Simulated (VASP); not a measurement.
Set up this calculation in VASP 6.6.1, as the native input.

```yaml
Task: single point
Functional: PBE
Dispersion: D3(BJ)
Potentials_or_basis: VASP PAW PBE potentials, release 64 (Ga_d, Sb)
Cutoff: 400 eV
k_mesh: 9 × 9 × 1
Occupations: gaussian, width 0.01 eV
Spin: no spin polarisation
Dipole_correction: yes
Further_INCAR_settings: ALGO = Normal; EDIFF = 1e-06; NBANDS = 16; NELMDL = -8
```

The structure of GaSb lies in POSCAR:

```
GaSb
1.0
    4.2740000000      0.0000000000      0.0000000000
   -2.1370000000      3.7013925758      0.0000000000
    0.0000000000      0.0000000000     28.0000000000
Ga Sb
1 1
Direct
    0.3333333333      0.6666666667      0.5161964286
    0.6666666667      0.3333333333      0.4838035714
```

One way to write it, as run:

INCAR

```
SYSTEM = GaSb
PREC = Accurate
ENCUT = 400
EDIFF = 1E-6
ISMEAR = 0
SIGMA = 0.01
LREAL = .False.
LASPH = .True.
NELM = 120
ALGO = Normal
ISIF = 2
LWAVE = .False.
LCHARG = .True.
LDIPOL = .True.
IDIPOL = 3
DIPOL = 0.5 0.5 0.500
GGA = PE
IVDW = 12
LELF = .True.
LVHAR = .True.
LVACPOTAV = .True.
NBANDS = 16
GGA_COMPAT = .False.
NELMDL = -8
```

KPOINTS

```
regular mesh
0
Gamma
  9 9 1
  0 0 0
```

Potentials or basis: VASP PAW PBE potentials, release 64 (Ga_d, Sb).

Launch:

```console
$ cat potpaw_PBE.64/Ga_d/POTCAR potpaw_PBE.64/Sb/POTCAR > POTCAR
$ mpirun -np 1 vasp_std > vasp.out
```

It gave:

| Quantity | Value |
| --- | --- |
| Largest force | 0.528 eV/Å |
| Band gap on the k mesh | 0.59 eV (least direct gap 1.17 eV) |
| Dispersion energy per atom | -0.146 eV |

Caveat: spin-orbit coupling is left out, which moves the levels of the heavy elements.

Run time: 3.4 min on 1 thread of Intel Xeon 8259CL (shared host), peak memory 0.39 GiB.
